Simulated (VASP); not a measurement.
# LiCl (P4_12_12) in VASP: notebook, part 2 of 2

VASP 6.6.1. Earlier steps stand in the parts before.

**4. Relaxation of shape and atoms at fixed volume, PBE (21.37 Å³/atom)**

This run uses another cell than the first one, of 21.37 Å³/atom.

INCAR reads:

```
SYSTEM = LiCl
PREC     = Accurate       ! precision mode
ENCUT    = 600            ! plane-wave cutoff, eV
EDIFF    = 1E-7           ! SCF threshold, eV
ISMEAR   = 0              ! smearing method
SIGMA    = 0.02           ! smearing width, eV
LREAL    = .FALSE.        ! projectors in reciprocal space
LASPH    = .TRUE.         ! aspherical terms in the spheres
NELM     = 100            ! most SCF steps
ALGO     = Normal         ! electronic algorithm
ISIF     = 4              ! what is computed and relaxed
LWAVE    = .FALSE.        ! write WAVECAR
LCHARG   = .FALSE.        ! write CHGCAR
GGA      = PE             ! functional
IBRION   = 2              ! ionic algorithm
NSW      = 50             ! ionic steps
EDIFFG   = -0.01          ! ionic threshold
```

KPOINTS reads:

```
regular mesh
0
G
  4 4 6
  0 0 0
```

POSCAR reads:

```
LiCl
1.0
    6.8552202790      0.0000000000      0.0000000000
    0.0000000000      6.8552202790      0.0000000000
    0.0000000000      0.0000000000      3.6375559914
Li Cl
4 4
Direct
    0.6621108273      0.6621108273      0.5000000000
    0.1621108273      0.8378891727      0.2500000000
    0.3378891727      0.3378891727      0.0000000000
    0.8378891727      0.1621108273      0.7500000000
    0.8293504099      0.8293504099      0.0000000000
    0.3293504099      0.6706495901      0.7500000000
    0.1706495901      0.1706495901      0.5000000000
    0.6706495901      0.3293504099      0.2500000000
```

Potentials or basis: VASP PAW PBE potentials, release 64 (Li_sv, Cl).

The run is started by

```sh
$ cat potpaw_PBE.64/Li_sv/POTCAR potpaw_PBE.64/Cl/POTCAR > POTCAR
$ mpirun -np 1 vasp_std > vasp.out
```

OUTCAR:

```text
SYSTEM = LiCl
   PREC = Accurate
   ENCUT = 600
   EDIFF = 1E-7
   ISMEAR = 0
   LREAL = .FALSE.
   LASPH = .TRUE.
   NELM = 100
   ISIF = 4
   GGA = PE
   IBRION = 2
   NSW = 50
   EDIFFG = -0.01

 ion  position               nearest neighbor table
   1  0.662  0.662  0.500-   5 2.44   5 2.44   8 2.46   6 2.46
   2  0.162  0.838  0.250-   6 2.44   6 2.44   7 2.46   5 2.46
   3  0.338  0.338  0.000-   7 2.44   7 2.44   8 2.46   6 2.46
   4  0.838  0.162  0.750-   8 2.44   8 2.44   5 2.46   7 2.46
   5  0.829  0.829  0.000-   1 2.44   1 2.44   4 2.46   2 2.46
   6  0.329  0.671  0.750-   2 2.44   2 2.44   3 2.46   1 2.46
   7  0.171  0.171  0.500-   3 2.44   3 2.44   4 2.46   2 2.46
   8  0.671  0.329  0.250-   4 2.44   4 2.44   1 2.46   3 2.46

  LATTYP: Found a simple tetragonal cell.
 ALAT       =     6.8552202790
 C/A-ratio  =     0.5306256901

  Lattice vectors:

 A1 = (   6.8552202790,   0.0000000000,   0.0000000000)
 A2 = (   0.0000000000,   6.8552202790,   0.0000000000)
 A3 = (   0.0000000000,   0.0000000000,   3.6375559914)

Analysis of symmetry for initial positions (statically):
=====================================================================
 Subroutine PRICEL returns:
 Original cell was already a primitive cell.

 Routine SETGRP: Setting up the symmetry group for a
 simple tetragonal supercell.

 Subroutine GETGRP returns: Found  8 space group operations
 (whereof  2 operations were pure point group operations)
 out of a pool of 16 trial point group operations.

The static configuration has the point symmetry C_2 .
 The point group associated with its full space group is D_4 .

Analysis of symmetry for dynamics (positions and initial velocities):
=====================================================================
 Subroutine PRICEL returns:
 Original cell was already a primitive cell.

 Routine SETGRP: Setting up the symmetry group for a
 simple tetragonal supercell.

 Subroutine GETGRP returns: Found  8 space group operations
 (whereof  2 operations were pure point group operations)
[... 123 lines left out ...]
   TEBEG  =    0.0;   TEEND  =   0.0 temperature during run
   PSTRESS=    0.0 pullay stress
   NELECT =      40.0000    total number of electrons
   NUPDOWN=      -1.0000    fix difference up-down
   EMIN   =  10.00;   EMAX   =-10.00  energy-range for DOS
   EFERMI =   0.00;   METHOD = LEGACY
   ISMEAR =     0;   SIGMA  =   0.02  broadening in eV -4-tet -1-fermi 0-gaus
   EFERMI_NEDOS =   21; number of points for ismear=-14 and -15
   IALGO  =     38    algorithm
   IMIX   =      4    mixing-type and parameters
     AMIX     =   0.40;   BMIX     =  1.00
     AMIX_MAG =   1.60;   BMIX_MAG =  1.00
  volume/ion in A,a.u.               =      21.37       144.20
  Fermi-wavevector in a.u.,A,eV,Ry     =   1.008813  1.906380 13.846698  1.017704
  Thomas-Fermi vector in A             =   2.141703
   LORBIT       =      0    0 simple, 1 ext, 2 COOP (PROOUT), +10 PAW based schemes
   GGA     = PE    functional components
   LHFCALC =     F    Hartree Fock is set to
   AEXX    =    0.0000 exact exchange contribution
   IVDW    =     0    specifies the selected vdW correction
   LEPSILON=     F    determine dielectric tensor
   LRPA    =     F    only Hartree local field effects (RPA)
 conjugate gradient relaxation of ions
 non-spin polarized calculation
 Gauss-broadening in eV      SIGMA  =   0.02
  energy-cutoff  :      600.00
  volume of cell :      170.94
 maximum number of plane-waves:      5743
 NGX is ok and might be reduce to    56

--------------------------------------- Ionic step        1  -------------------------------------------

 number of electron      39.9999985 magnetization

 Free energy of the ion-electron system (eV)
  ---------------------------------------------------
  ext. energy  EPLUGINS =         0.00000000
  ---------------------------------------------------
  free energy    TOTEN  =       -29.28456007 eV

  energy without entropy =      -29.28456007  energy(sigma->0) =      -29.28456007

------------------------ aborting loop because EDIFF is reached ----------------------------------------

  FORCE on cell =-STRESS in cart. coord.  units (eV):
  Direction    XX          YY          ZZ          XY          YZ          ZX
  --------------------------------------------------------------------------------------
  -------------------------------------------------------------------------------------
  Total       -0.7472882     -0.7472882     -0.8555508      0.0000000      0.0000000      0.0000000
  in kB       -7.0040006     -7.0040006     -8.0186980      0.0000000      0.0000000      0.0000000
  external PRESSURE =      -7.3422330 kB  Pullay stress =       0.0000000 kB
[... 71 lines left out ...]
--------------------------------------- Ionic step        3  -------------------------------------------

 number of electron      39.9999985 magnetization

 Free energy of the ion-electron system (eV)
  ---------------------------------------------------
  ext. energy  EPLUGINS =         0.00000000
  ---------------------------------------------------
  free energy    TOTEN  =       -29.28476599 eV

  energy without entropy =      -29.28476599  energy(sigma->0) =      -29.28476599

 E-fermi :  -0.8752     XC(G=0):  -7.5368

 val. band max:       -1.1019322274   @ k =   0.2500   0.2500   0.0000
 cond. band min:       4.4775251601   @ k =   0.0000   0.0000   0.0000
 fundamental gap:      5.5794573875
 Fermi energy:        -0.8751930043

 k-point     1 :       0.0000    0.0000    0.0000
  band No.  band energies     occupation
      1     -44.5258      2.00000
      2     -44.5244      2.00000
      3     -44.5243      2.00000
      4     -44.5243      2.00000
      5     -13.9895      2.00000
      6     -13.6778      2.00000
[... 696 lines left out ...]
  FREE ENERGIE OF THE ION-ELECTRON SYSTEM (eV)
  ---------------------------------------------------
  free  energy   TOTEN  =       -29.2847659864 eV

  energy  without entropy=      -29.2847659864  energy(sigma->0) =      -29.28476599

 reached required accuracy - stopping structural energy minimisation
```

Run time: 2.1 min. Hardware: 1 thread of AMD EPYC 9R45 (Zen 5), shared host; peak memory 0.32 GiB.

What came out:

| Property | Result |
| --- | --- |
| Free energy | -29.2848 eV |
| Energy gained by relaxing | 0.0 meV/atom |
| Ionic steps | 3 |
| Pressure after relaxing | -0.7 GPa |
| Largest force after relaxing | 0.009 eV/Å |
| Band gap on the k mesh | 5.58 eV (least direct gap 5.62 eV) |

Forces on the atoms (eV/Å):
```
Li   0.003  0.003  0.000
Li   0.003 -0.003  0.000
Li  -0.003 -0.003  0.000
Li  -0.003  0.003  0.000
Cl   0.006  0.006  0.000
Cl   0.006 -0.006  0.000
Cl  -0.006 -0.006  0.000
Cl  -0.006  0.006  0.000
```

The path:
```csv
step,energy change (eV),largest force (eV/Å),pressure (GPa),volume (Å³)
1,0.0000,0.0115,-0.73,170.94
2,-0.0001,0.0107,-0.73,170.94
3,-0.0002,0.0085,-0.73,170.94
```

Final structure:
```
Li Cl
1.0
     6.86119    0.00000    0.00000
     0.00000    6.86119    0.00000
     0.00000    0.00000    3.63123
Li Cl
4 4
Direct
  0.66221 0.66221 0.50000
  0.16221 0.83779 0.25000
  0.33779 0.33779 0.00000
  0.83779 0.16221 0.75000
  0.82958 0.82958 0.00000
  0.32958 0.67042 0.75000
  0.17042 0.17042 0.50000
  0.67042 0.32958 0.25000
```

Levels at points of the mesh, in eV from the valence-band top:
```
           k point  band 17  band 18  band 19  band 20  band 21  band 22  band 23  band 24
(0.00, 0.00, 0.00)    -0.10    -0.10    -0.06    -0.04     5.58     7.73     7.73     8.40
(0.50, 0.00, 0.00)    -0.20    -0.20    -0.05    -0.05     6.65     6.65     7.56     7.56
(0.50, 0.50, 0.00)    -0.07    -0.07    -0.05    -0.05     6.74     6.74     7.35     7.35
(0.00, 0.00, 0.50)    -0.46    -0.46    -0.16    -0.16     6.82     6.82     8.40     8.40
(0.50, 0.00, 0.50)    -0.57    -0.57    -0.18    -0.18     7.18     7.18     7.97     7.97
(0.50, 0.50, 0.50)    -0.46    -0.46    -0.46    -0.46     7.70     7.70     7.70     7.70
```

Caveat: the cutoff is under 1.25 times the usual one of these potentials, so pressure, stress and relaxed cells hold a basis-set (Pulay) error.

**5. Relaxation of shape and atoms at fixed volume, PBE (21.99 Å³/atom)**

This run uses another cell than the first one, of 21.99 Å³/atom.

INCAR reads:

```
SYSTEM = LiCl
PREC = Accurate ; ENCUT = 600
EDIFF = 1E-6 ; ISMEAR = 0
SIGMA = 0.02 ; LREAL = .FALSE.
LASPH = .TRUE. ; NELM = 80
ALGO = Normal ; ISIF = 4
LWAVE = .FALSE. ; LCHARG = .FALSE.
GGA = PE ; IBRION = 2
NSW = 50 ; EDIFFG = -0.01
```

KPOINTS reads:

```
Automatic mesh
0
G
  4 4 6
  0 0 0
```

POSCAR, as its differences from that of step 4:

```diff
@@ -2,5 +2,5 @@
 1.0
-    6.8552202790      0.0000000000      0.0000000000
-    0.0000000000      6.8552202790      0.0000000000
-    0.0000000000      0.0000000000      3.6375559914
+    6.9211399025      0.0000000000      0.0000000000
+    0.0000000000      6.9211399025      0.0000000000
+    0.0000000000      0.0000000000      3.6725346371
 Li Cl
```

The run is started by

```sh
$ cat potpaw_PBE.64/Li_sv/POTCAR potpaw_PBE.64/Cl/POTCAR > POTCAR
$ mpirun -np 1 vasp_std > vasp.out
```

It took 2.6 min on 1 thread of AMD EPYC 9R45 (Zen 5), shared host; peak memory 0.32 GiB.

Results (log left out):

```
Free energy                  : -29.2552 eV
Energy gained by relaxing    : 0.1 meV/atom
Ionic steps                  : 5
Pressure after relaxing      : -1.3 GPa
Largest force after relaxing : 0.009 eV/Å
Band gap on the k mesh       : 5.49 eV (least direct gap 5.53 eV)
```

Forces on the atoms (eV/Å):
```
Li   0.004  0.004  0.000
Li   0.004 -0.004  0.000
Li  -0.004 -0.004  0.000
Li  -0.004  0.004  0.000
Cl   0.006  0.006  0.000
Cl   0.006 -0.006  0.000
Cl  -0.006 -0.006  0.000
Cl  -0.006  0.006  0.000
```

Step by step:
```csv
step,energy change (eV),largest force (eV/Å),pressure (GPa),volume (Å³)
1,0.0000,0.0143,-1.33,175.92
2,-0.0002,0.0136,-1.32,175.92
3,-0.0005,0.0122,-1.31,175.92
4,-0.0006,0.0117,-1.31,175.92
5,-0.0006,0.0089,-1.31,175.92
```

Final structure:
```xyz
8
Lattice="6.9353 0.0000 0.0000 0.0000 6.9353 0.0000 0.0000 0.0000 3.6576" Properties=species:S:1:pos:R:3 pbc="T T T"
Li    4.5938    4.5938    1.8288
Li    1.1261    5.8092    0.9144
Li    2.3415    2.3415    0.0000
Li    5.8092    1.1261    2.7432
Cl    5.7551    5.7551    3.6576
Cl    2.2875    4.6478    2.7432
Cl    1.1802    1.1802    1.8288
Cl    4.6478    2.2875    0.9144
```

Levels at points of the mesh, in eV from the valence-band top:
```
           k point  band 17  band 18  band 19  band 20  band 21  band 22  band 23  band 24
(0.00, 0.00, 0.00)    -0.10    -0.10    -0.05    -0.04     5.49     7.67     7.67     8.32
(0.50, 0.00, 0.00)    -0.18    -0.18    -0.04    -0.04     6.56     6.56     7.49     7.49
(0.50, 0.50, 0.00)    -0.07    -0.07    -0.04    -0.04     6.70     6.70     7.24     7.24
(0.00, 0.00, 0.50)    -0.45    -0.45    -0.16    -0.16     6.82     6.82     8.29     8.29
(0.50, 0.00, 0.50)    -0.55    -0.55    -0.18    -0.18     7.16     7.16     7.90     7.90
(0.50, 0.50, 0.50)    -0.45    -0.45    -0.45    -0.45     7.66     7.66     7.66     7.66
```

Caveat: the cutoff is under 1.25 times the usual one of these potentials, so pressure, stress and relaxed cells hold a basis-set (Pulay) error.

**6. Overview**

| task | cell | gap on the mesh (eV) | pressure (GPa) | largest force (eV/Å) |
| --- | --- | --- | --- | --- |
| relaxation of shape and atoms at fixed volume | relaxed from a = 6.719, b = 6.719, c = 3.566 Å, 8 atoms, atomic positions A | 5.77 | 0.8 | - |
| relaxation of cell and atoms | relaxed from a = 6.779, b = 6.779, c = 3.603 Å, 8 atoms, atomic positions B | 5.68 | 0.0 | 0.01 |
| relaxation of shape and atoms at fixed volume | relaxed from a = 6.855, b = 6.855, c = 3.638 Å, 8 atoms, atomic positions A | 5.58 | -0.7 | 0.01 |
| relaxation of shape and atoms at fixed volume | relaxed from a = 6.921, b = 6.921, c = 3.673 Å, 8 atoms, atomic positions A | 5.49 | -1.3 | 0.01 |

Alike in all rows: level PBE; potentials or basis VASP PAW PBE potentials, release 64 (Li_sv, Cl); no spin polarisation; k mesh 4 × 4 × 6; cutoff (eV) 600; smearing gaussian 0.02 eV.

Caveats: the cutoff is under 1.25 times the usual one of these potentials, so pressure, stress and relaxed cells hold a basis-set (Pulay) error; the relaxation stopped at its first step, so nothing moved (at least some runs).

Total energies depend on the potentials used, so only differences within one code and one set of settings carry meaning.
